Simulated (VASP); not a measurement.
Write the native input for VASP 6.6.1 that does the following.

```
Task                   : single point
Functional             : PBE
Potentials or basis    : VASP PAW PBE potentials, release 64 (Cr_pv)
Cutoff                 : 520 eV
k mesh                 : 28 × 28 × 28
Occupations            : gaussian, width 0.1 eV
Spin                   : no spin polarisation
Dipole correction      : no
Further INCAR settings : ALGO = Normal; EDIFF = 1e-06; NBANDS = 12
```

The structure of Cr lies in POSCAR:

```
Cr
1.0
   -1.4240027785      1.4240027785      1.4240027785
    1.4240027785     -1.4240027785      1.4240027785
    1.4240027785      1.4240027785     -1.4240027785
Cr
1
Direct
    0.0000000000      0.0000000000      0.0000000000
```

One way to write it, as run:

INCAR

```
ALGO = Normal
EDIFF = 1E-6
ENCUT = 520
GGA = PE
ISIF = 2
ISMEAR = 0
LASPH = T
LCHARG = F
LREAL = F
LWAVE = F
NBANDS = 12
NELM = 80
PREC = Accurate
SIGMA = 0.1
```

KPOINTS

```
k-points
0
Gamma
  28 28 28
```

Potentials or basis: VASP PAW PBE potentials, release 64 (Cr_pv).

Command:

```console
$ cat potpaw_PBE.64/Cr_pv/POTCAR > POTCAR
$ mpirun -np 1 vasp_std > vasp.out
```

It gave:

```
Pressure               : -0.5 GPa
Band gap on the k mesh : zero (band 6 reaches 13.41 eV, above the bottom of band 7 at 10.06 eV)
```

Caveat: the run has no spin polarisation.

Wall time 28 s on 1 thread of AMD EPYC 9R45 96-Core Processor (Zen 5), on a shared host, peak memory 0.16 GiB.
